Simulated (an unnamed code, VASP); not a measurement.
# YbFe3 in VASP and in the unnamed code

Contents of INCAR:

```
SYSTEM = YbFe3
PREC = Accurate
ENCUT = 520
EDIFF = 1E-6
ISMEAR = 0
SIGMA = 0.05
LREAL = .FALSE.
LASPH = .TRUE.
NELM = 150
ALGO = Normal
ISIF = 2
LWAVE = .FALSE.
LCHARG = .TRUE.
ISPIN = 2
MAGMOM = 0 2.71 2.71 2.71
LORBIT = 11
LMAXMIX = 6
GGA = PE
LELF = .TRUE.
LVHAR = .TRUE.
NBANDS = 36
```

KPOINTS

```
Automatic mesh
0
G
  8 8 8
  0 0 0
```

Contents of POSCAR:

```
YbFe3
1.0
    3.8889271443      0.0000000000      0.0000000000
    0.0000000000      3.8889271443      0.0000000000
    0.0000000000      0.0000000000      3.8889271443
Yb Fe
1 3
Direct
    0.0000000000      0.0000000000      0.0000000000
    0.0000000000      0.5000000000      0.5000000000
    0.5000000000      0.5000000000      0.0000000000
    0.5000000000      0.0000000000      0.5000000000
```

Input for the unnamed code:

```yaml
crystal:
  lattice:
    - [3.8889271443, 0.0, 0.0]
    - [0.0, 3.8889271443, 0.0]
    - [0.0, 0.0, 3.8889271443]
  atoms:
    - { symbol: Yb, position: [0.0, 0.0, 0.0] }
    - { symbol: Fe, position: [0.0, 0.5, 0.5], spin: 2.71 }
    - { symbol: Fe, position: [0.5, 0.5, 0.0], spin: 2.71 }
    - { symbol: Fe, position: [0.5, 0.0, 0.5], spin: 2.71 }
basis:
  ecutwfc: 420
  ecutrho_ratio: 4
kpoints:
  mp_grid: { grid: [8, 8, 8] }
hamiltonian:
  xc: pbe
scf:
  occupations: { method: gaussian, width: 0.05 }
output:
  forces: true
  stress: true
  eigenvalues: true
  populations: true
magnetization:
  spin_polarized: true
```

Alike in both runs: task single point; functional PBE; k mesh 8 × 8 × 8; occupations gaussian, width 0.05 eV; collinear spin.

|  | VASP | unnamed code |
| --- | --- | --- |
| version | VASP 6.6.1 | unnamed code |
| potentials or method | VASP PAW PBE potentials, release 64 (Yb, Fe) | scalar-relativistic, plane waves, PAW |
| plane-wave cutoff (eV) | 520 | 420 |
| valence electrons in the cell | 48 | 72 |

VASP gave:

- gap on the k mesh at the Fermi level (eV): none
- pressure (GPa): 2.4
- net moment per atom (μB): 1.86
- size of the moment on the site where the two differ most (μB): 0.28

**Question.** What did the unnamed code give for the same quantities?

**Answer.** gap on the k mesh at the Fermi level (eV): none; pressure (GPa): 2.3; net moment per atom (μB): 1.86; size of the moment on the site where the two differ most (μB): 0.36.

Site moments also hang on the region over which each program counts them. A gap of «none» marks a metal or a gap that the smearing closes. The functional is the same, so the differences come from potentials, cutoffs and numerics. VASP's potentials hold 48 valence electrons a cell and the unnamed code's 72, so a difference there can come from the potentials and not from the codes. The unnamed code's warnings: stability check not made.

Neither program's run includes spin-orbit coupling.

How long it took:

- unnamed code: 25 s of wall time on 2 threads of an Arm Neoverse V2, started by `dft run input.yaml --threads 2 --pin off --max-ram 2662MiB --backend cpu --events-out ev --progress --plain --runs-dir out`.

Each run was timed once on a host shared with other jobs, which can slow it. A time includes anything else that the run computed. The unnamed code was a development build.
